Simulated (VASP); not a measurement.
# Si: relaxation of cell and atoms with PBE+D3(BJ)

Crystal: Si.

```
Si
1.0
     0.00000    2.71074    2.71074
     2.71074    0.00000    2.71074
     2.71074    2.71074    0.00000
Si
2
Cartesian
  0.0000 0.0000 0.0000
  1.3554 1.3554 1.3554
```

- Program: VASP 6.6.1
- Task: relaxation of cell and atoms
- Functional: PBE
- Dispersion: D3(BJ)
- Potentials or basis: VASP PAW PBE potentials, release 64 (Si)
- Cutoff: 500 eV
- k mesh: 12 × 12 × 12
- Occupations: gaussian, width 0.02 eV
- Spin: no spin polarisation
- Dipole correction: no
- Further INCAR settings: ALGO = Normal; EDIFF = 1e-07; IBRION = 2; EDIFFG = -0.002; NSW = 100; ISIF = 3

The relaxed volume is 19.90 Å³/atom and the relaxed cell is a = 3.832 Å, b = 3.832 Å, c = 3.832 Å, α = 60.00°, β = 60.00°, γ = 60.00°. The space group after relaxing (to 0.1 Å) is Fd-3m (No. 227). The energy gained by relaxing is 0.0 meV/atom. The ionic steps are 3 and the pressure after relaxing is 0.0 GPa. The band gap on the k mesh is 0.56 eV (least direct gap 2.57 eV) and the dispersion energy per atom is -0.316 eV.

Final structure:
```
CELL_PARAMETERS angstrom
0.00000 2.70987 2.70987
2.70987 0.00000 2.70987
2.70987 2.70987 0.00000
ATOMIC_POSITIONS crystal
Si 0.00000 0.00000 0.00000
Si 0.25000 0.25000 0.25000
```

Levels at points of the mesh, in eV from the valence-band top:
```
           k point  band 1  band 2  band 3  band 4  band 5  band 6  band 7  band 8
(0.00, 0.00, 0.00)  -12.00    0.00    0.00    0.00    2.57    2.57    2.57    3.44
(0.50, 0.00, 0.00)   -9.65   -6.99   -1.20   -1.20    1.56    3.34    3.34    7.74
(0.50, 0.50, 0.00)   -7.83   -7.83   -2.86   -2.86    0.70    0.70   10.17   10.17
```

It took 42 s on 1 thread of Intel(R) Xeon(R) Processor (Emerald Rapids) (shared host), peak memory 0.16 GiB.

A k mesh can miss the band edges.
